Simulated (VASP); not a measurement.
# ScTiC4N4 (P-43m) in VASP: single point with PBE

Aim: the single point of ScTiC4N4 with PBE.

Program: VASP 6.6.1. These are calculated values, not measurements. Logs are shortened: lines on timing, memory, paths and dates and some standing lists are left out, and cuts for length are marked.

## Step 1: The cell of the first run

The structure is cubic, space group P-43m (No. 215). Conventional cell: a = 6.254 Å, b = 6.254 Å, c = 6.254 Å, α = 90.00°, β = 90.00°, γ = 90.00°. Sc (site symmetry -43m) has 4 C at 2.24 Å within 3.0 Å. Within 2.6 Å of Ti (site symmetry -43m) lie 4 N at 1.99 Å. C (site symmetry 3m) has 1 N at 1.19 Å within 1.6 Å. N (site symmetry 3m) has 1 C at 1.19 Å within 1.6 Å.

## Step 2: Single point, PBE, collinear spin

INCAR

```
PREC = Accurate
ENCUT = 520
EDIFF = 1E-6
ISMEAR = 0
SIGMA = 0.1
LREAL = F
LASPH = T
NELM = 150
ALGO = Normal
ISIF = 2
LWAVE = F
LCHARG = F
ISPIN = 2
MAGMOM = 0 0.77 0 0 0 0 0 0 0 0
LORBIT = 11
LMAXMIX = 4
GGA = PE
NBANDS = 44
```

KPOINTS

```
regular mesh
0
Gamma
  6 6 6
```

POSCAR

```
ScTiC4N4
1.0
    6.2535563075      0.0000000000      0.0000000000
    0.0000000000      6.2535563075      0.0000000000
    0.0000000000      0.0000000000      6.2535563075
Sc Ti C N
1 1 4 4
Direct
    0.0000000000      0.0000000000      0.0000000000
    0.5000000000      0.5000000000      0.5000000000
    0.2064443884      0.2064443884      0.2064443884
    0.2064443884      0.7935556116      0.7935556116
    0.7935556116      0.2064443884      0.7935556116
    0.7935556116      0.7935556116      0.2064443884
    0.3158493270      0.3158493270      0.3158493270
    0.3158493270      0.6841506730      0.6841506730
    0.6841506730      0.3158493270      0.6841506730
    0.6841506730      0.6841506730      0.3158493270
```

Potentials or basis: VASP PAW PBE potentials, release 64 (Sc_sv, Ti_sv, C, N).

Launch:

```console
cat potpaw_PBE.64/Sc_sv/POTCAR potpaw_PBE.64/Ti_sv/POTCAR potpaw_PBE.64/C/POTCAR potpaw_PBE.64/N/POTCAR > POTCAR
mpirun -np 1 vasp_std > vasp.out
```

OUTCAR:

```text
PREC = Accurate
   ENCUT = 520
   EDIFF = 1E-6
   ISMEAR = 0
   LREAL = F
   LASPH = T
   NELM = 150
   ISIF = 2
   ISPIN = 2
   LORBIT = 11
   GGA = PE

 ion  position               nearest neighbor table
   1  0.000  0.000  0.000-   3 2.24   4 2.24   5 2.24   6 2.24
   2  0.500  0.500  0.500-   7 1.99   8 1.99   9 1.99  10 1.99
   3  0.206  0.206  0.206-   7 1.19   1 2.24
   4  0.206  0.794  0.794-   8 1.19   1 2.24
   5  0.794  0.206  0.794-   9 1.19   1 2.24
   6  0.794  0.794  0.206-  10 1.19   1 2.24
   7  0.316  0.316  0.316-   3 1.19   2 1.99
   8  0.316  0.684  0.684-   4 1.19   2 1.99
   9  0.684  0.316  0.684-   5 1.19   2 1.99
  10  0.684  0.684  0.316-   6 1.19   2 1.99

  LATTYP: Found a simple cubic cell.
 ALAT       =     6.2535563075

  Lattice vectors:

 A1 = (   6.2535563075,   0.0000000000,   0.0000000000)
 A2 = (   0.0000000000,   6.2535563075,   0.0000000000)
 A3 = (   0.0000000000,   0.0000000000,   6.2535563075)

Analysis of symmetry for initial positions (statically):
=====================================================================
 Subroutine PRICEL returns:
 Original cell was already a primitive cell.

 Routine SETGRP: Setting up the symmetry group for a
 simple cubic supercell.

 Subroutine GETGRP returns: Found 24 space group operations
 (whereof 24 operations were pure point group operations)
 out of a pool of 48 trial point group operations.

The static configuration has the point symmetry T_d .

Analysis of symmetry for dynamics (positions and initial velocities):
=====================================================================
 Subroutine PRICEL returns:
 Original cell was already a primitive cell.

 Routine SETGRP: Setting up the symmetry group for a
 simple cubic supercell.

 Subroutine GETGRP returns: Found 24 space group operations
 (whereof 24 operations were pure point group operations)
 out of a pool of 48 trial point group operations.

The dynamic configuration has the point symmetry T_d .

Analysis of structural, dynamic, and magnetic symmetry:
=====================================================================
 Subroutine PRICEL returns:
 Original cell was already a primitive cell.

 Routine SETGRP: Setting up the symmetry group for a
 simple cubic supercell.

 Subroutine GETGRP returns: Found 24 space group operations
 (whereof 24 operations were pure point group operations)
 out of a pool of 48 trial point group operations.

The overall configuration has the point symmetry T_d .

 Subroutine INISYM returns: Found 24 space group operations
 (whereof 24 operations are pure point group operations),
 and found     1 'primitive' translations

----------------------------------------------------------------------------------------

                                     Primitive cell

  volume of cell :     244.5576

  direct lattice vectors                    reciprocal lattice vectors
     6.253556308  0.000000000  0.000000000     0.159909010  0.000000000  0.000000000
     0.000000000  6.253556308  0.000000000     0.000000000  0.159909010  0.000000000
     0.000000000  0.000000000  6.253556308     0.000000000  0.000000000  0.159909010

  length of vectors
     6.253556308  6.253556308  6.253556308     0.159909010  0.159909010  0.159909010

  position of ions in fractional coordinates (direct lattice)
     0.000000000  0.000000000  0.000000000
     0.500000000  0.500000000  0.500000000
     0.206444388  0.206444388  0.206444388
     0.206444388  0.793555612  0.793555612
     0.793555612  0.206444388  0.793555612
     0.793555612  0.793555612  0.206444388
     0.315849327  0.315849327  0.315849327
     0.315849327  0.684150673  0.684150673
     0.684150673  0.315849327  0.684150673
     0.684150673  0.684150673  0.315849327

  ion indices of the primitive-cell ions
   primitive index   ion index
[... 62 lines left out ...]
   dimension x,y,z NGX =    48 NGY =   48 NGZ =   48
   dimension x,y,z NGXF=    96 NGYF=   96 NGZF=   96
   ions per type =               1   1   4   4
   NGX,Y,Z   is equivalent  to a cutoff of  12.76, 12.76, 12.76 a.u.
   NGXF,Y,Z  is equivalent  to a cutoff of  25.52, 25.52, 25.52 a.u.
 SYSTEM =  unknown system
   PREC   = accura    normal or accurate (medium, high low for compatibility)
   ISTART =      0    job   : 0-new  1-cont  2-samecut
   ICHARG =      2    charge: 1-file 2-atom 10-const
   ISPIN  =      2    spin polarized calculation?
   LNONCOLLINEAR =      F non collinear calculations
   LSORBIT =      F    spin-orbit coupling
   LASPH  =      T    aspherical Exc in radial PAW
   ENCUT  =  520.0 eV  38.22 Ry    6.18 a.u.  11.63 11.63 11.63*2*pi/ulx,y,z
   NELM   =    150;   NELMIN=  2; NELMDL= -5     # of ELM steps
   EDIFF  = 0.1E-05   stopping-criterion for ELM
   LREAL  =      F    real-space projection
   EDIFFG = 0.1E-04   stopping-criterion for IOM
   NSW    =      0    number of steps for IOM
   IBRION =     -1    ionic relax: 0-MD 1-quasi-New 2-CG
   NFREE  =      0    steps in history (QN), initial steepest desc. (CG)
   ISIF   =      2    stress and relaxation
   ISYM   =      2    0-nonsym 1-usesym 2-fastsym
   POTIM  = 0.5000    time-step for ionic-motion
   TEBEG  =    0.0;   TEEND  =   0.0 temperature during run
   PSTRESS=    0.0 pullay stress
   NELECT =      59.0000    total number of electrons
   NUPDOWN=      -1.0000    fix difference up-down
   EMIN   =  10.00;   EMAX   =-10.00  energy-range for DOS
   EFERMI =   0.00;   METHOD = LEGACY
   ISMEAR =     0;   SIGMA  =   0.10  broadening in eV -4-tet -1-fermi 0-gaus
   EFERMI_NEDOS =   21; number of points for ismear=-14 and -15
   IALGO  =     38    algorithm
   IMIX   =      4    mixing-type and parameters
     AMIX     =   0.40;   BMIX     =  1.00
     AMIX_MAG =   1.60;   BMIX_MAG =  1.00
  volume/ion in A,a.u.               =      24.46       165.04
  Fermi-wavevector in a.u.,A,eV,Ry     =   1.019135  1.925886 14.131506  1.038636
  Thomas-Fermi vector in A             =   2.152632
   LORBIT       =     11    0 simple, 1 ext, 2 COOP (PROOUT), +10 PAW based schemes
   GGA     = PE    functional components
   LHFCALC =     F    Hartree Fock is set to
   AEXX    =    0.0000 exact exchange contribution
   IVDW    =     0    specifies the selected vdW correction
   LEPSILON=     F    determine dielectric tensor
   LRPA    =     F    only Hartree local field effects (RPA)
 spin polarized calculation
 Gauss-broadening in eV      SIGMA  =   0.10
  energy-cutoff  :      520.00
  volume of cell :      244.56
 maximum number of plane-waves:      6704
 NGX is ok and might be reduce to    48

 number of electron      58.9999991 magnetization       1.3305454

 Free energy of the ion-electron system (eV)
  ---------------------------------------------------
  ext. energy  EPLUGINS =         0.00000000
  ---------------------------------------------------
  free energy    TOTEN  =       -83.79727921 eV

  energy without entropy =      -83.75476794  energy(sigma->0) =      -83.77602357

 E-fermi :   0.4684     XC(G=0):  -6.5939

 val. band max:        0.4666239243   @ k =   0.3333   0.1667   0.1667
 cond. band min:       0.4804549841   @ k =   0.5000   0.1667   0.0000
 fundamental gap:      0.0138310598
 Fermi energy:         0.4684122116

 spin component 1

 k-point     1 :       0.0000    0.0000    0.0000
  band No.  band energies     occupation
      1     -57.4952      1.00000
      2     -49.7347      1.00000
      3     -33.8170      1.00000
      4     -33.8170      1.00000
      5     -33.8170      1.00000
      6     -28.3948      1.00000
[... 869 lines left out ...]
     40       3.7131      0.00000
     41       3.7131      0.00000
 Fermi energy:         0.4684122116

 spin component 2

 k-point     1 :       0.0000    0.0000    0.0000
  band No.  band energies     occupation
      1     -56.6743      1.00000
      2     -49.7523      1.00000
      3     -32.9986      1.00000
      4     -32.9986      1.00000
      5     -32.9986      1.00000
      6     -28.4117      1.00000
[... 869 lines left out ...]
     40       3.8211      0.00000
     41       3.8211      0.00000
 [bands above 41 left out]

------------------------ aborting loop because EDIFF is reached ----------------------------------------

  FORCE on cell =-STRESS in cart. coord.  units (eV):
  Direction    XX          YY          ZZ          XY          YZ          ZX
  --------------------------------------------------------------------------------------
  -------------------------------------------------------------------------------------
  Total        0.4944067      0.4944067      0.4944067      0.0000000      0.0000000     -0.0000000
  in kB        3.2390206      3.2390206      3.2390206      0.0000000      0.0000000     -0.0000000
  external PRESSURE =       3.2390206 kB  Pullay stress =       0.0000000 kB

 VOLUME and BASIS-vectors are now :
 -----------------------------------------------------------------------------
  energy-cutoff  :      520.00
  volume of cell :      244.56
      direct lattice vectors                 reciprocal lattice vectors
     6.253556308  0.000000000  0.000000000     0.159909010  0.000000000  0.000000000
     0.000000000  6.253556308  0.000000000     0.000000000  0.159909010  0.000000000
     0.000000000  0.000000000  6.253556308     0.000000000  0.000000000  0.159909010

 POSITION                                       TOTAL-FORCE (eV/Angst)
 -----------------------------------------------------------------------------------
      0.00000      0.00000      0.00000        -0.000000      0.000000      0.000000
      3.12678      3.12678      3.12678        -0.000000      0.000000      0.000000
      1.29101      1.29101      1.29101        -0.162792     -0.162792     -0.162792
      1.29101      4.96254      4.96254        -0.162792      0.162792      0.162792
      4.96254      1.29101      4.96254         0.162792     -0.162792      0.162792
      4.96254      4.96254      1.29101         0.162792      0.162792     -0.162792
      1.97518      1.97518      1.97518         0.166641      0.166641      0.166641
      1.97518      4.27837      4.27837         0.166641     -0.166641     -0.166641
      4.27837      1.97518      4.27837        -0.166641      0.166641     -0.166641
      4.27837      4.27837      1.97518        -0.166641     -0.166641      0.166641
 -----------------------------------------------------------------------------------
    total drift:                                0.000000      0.000000      0.000000

  FREE ENERGIE OF THE ION-ELECTRON SYSTEM (eV)
  ---------------------------------------------------
  free  energy   TOTEN  =       -83.7972792077 eV

  energy  without entropy=      -83.7547679396  energy(sigma->0) =      -83.77602357

 total charge

# of ion       s       p       d       tot
------------------------------------------
    1        2.210   6.163   1.065   9.438
    2        2.185   6.161   1.971  10.317
    3        0.964   1.597   0.000   2.561
    4        0.964   1.597   0.000   2.561
    5        0.964   1.597   0.000   2.561
    6        0.964   1.597   0.000   2.561
    7        1.304   2.598   0.000   3.902
    8        1.304   2.598   0.000   3.902
    9        1.304   2.598   0.000   3.902
   10        1.304   2.598   0.000   3.902
--------------------------------------------------
tot         13.466  29.105   3.036  45.607

 magnetization (x)

# of ion       s       p       d       tot
------------------------------------------
    1       -0.002   0.004  -0.018  -0.016
    2        0.006   0.006   0.848   0.860
    3        0.002   0.049   0.000   0.052
    4        0.002   0.049   0.000   0.052
    5        0.002   0.049   0.000   0.052
    6        0.002   0.049   0.000   0.052
    7       -0.003  -0.026   0.000  -0.030
    8       -0.003  -0.026   0.000  -0.030
    9       -0.003  -0.026   0.000  -0.030
   10       -0.003  -0.026   0.000  -0.030
--------------------------------------------------
tot          0.002   0.101   0.829   0.932
```

Run time: 8.8 min. Hardware: 1 thread of Intel Xeon 8481C, shared host; peak memory 0.6 GiB.

What came out:

```
Free energy                                           : -83.7973 eV
Pressure                                              : 0.3 GPa
Largest force                                         : 0.289 eV/Å
Net moment                                            : 1.33 μB per cell
Site moments                                          : Sc -0.02; Ti +0.86; C +0.05; N -0.03 μB
Valence electrons inside the program's atomic spheres : Sc 9.44; Ti 10.32; C 2.56; N 3.90
```

Forces in eV/Å, atoms in the order of the input:
```
Sc   0.000  0.000  0.000
Ti   0.000  0.000  0.000
C   -0.163 -0.163 -0.163
C   -0.163  0.163  0.163
C    0.163 -0.163  0.163
C    0.163  0.163 -0.163
N    0.167  0.167  0.167
N    0.167 -0.167 -0.167
N   -0.167  0.167 -0.167
N   -0.167 -0.167  0.167
```
